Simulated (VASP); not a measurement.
The system is InAg.

```
In Ag
1.0
     3.46479    0.00000    0.00000
     0.00000    3.46479    0.00000
     0.00000    0.00000    3.46479
In Ag
1 1
Direct
  0.50000 0.50000 0.50000
  0.00000 0.00000 0.00000
```

```yaml
Program: VASP 6.6.1
Task: relaxation of cell and atoms
Functional: LDA
Potentials_or_basis: VASP PAW LDA potentials, release 64 (In_d, Ag)
Cutoff: 500 eV
k_mesh: 12 × 12 × 12
Occupations: gaussian, width 0.1 eV
Spin: no spin polarisation
```

At the start: pressure -4.9 GPa; volume 20.80 Å³/atom.

Where does the relaxation end?

Over 3 steps the energy falls by 24.9 meV/atom and the volume is 19.30 Å³/atom (-7.2 %); space group Pm-3m (No. 221, to 0.1 Å) before and after.

Step by step:
```csv
step,energy change (eV),largest force (eV/Å),pressure (GPa),volume (Å³)
1,0.0000,0.0000,-4.94,41.59
2,-0.0459,0.0000,1.71,37.85
3,-0.0499,0.0000,0.01,38.61
```

Final structure:
```
CELL_PARAMETERS angstrom
3.37979 0.00000 0.00000
0.00000 3.37979 0.00000
0.00000 0.00000 3.37979
ATOMIC_POSITIONS crystal
In 0.50000 0.50000 0.50000
Ag 0.00000 0.00000 0.00000
```

Run time: the LDA cell relaxation behind this (2 atoms in its input) took 2.8 min on one MPI rank of Intel Xeon 8481C. Command: `mpirun -np 1 vasp_std > vasp.out`. The host was shared, so the time is rough.
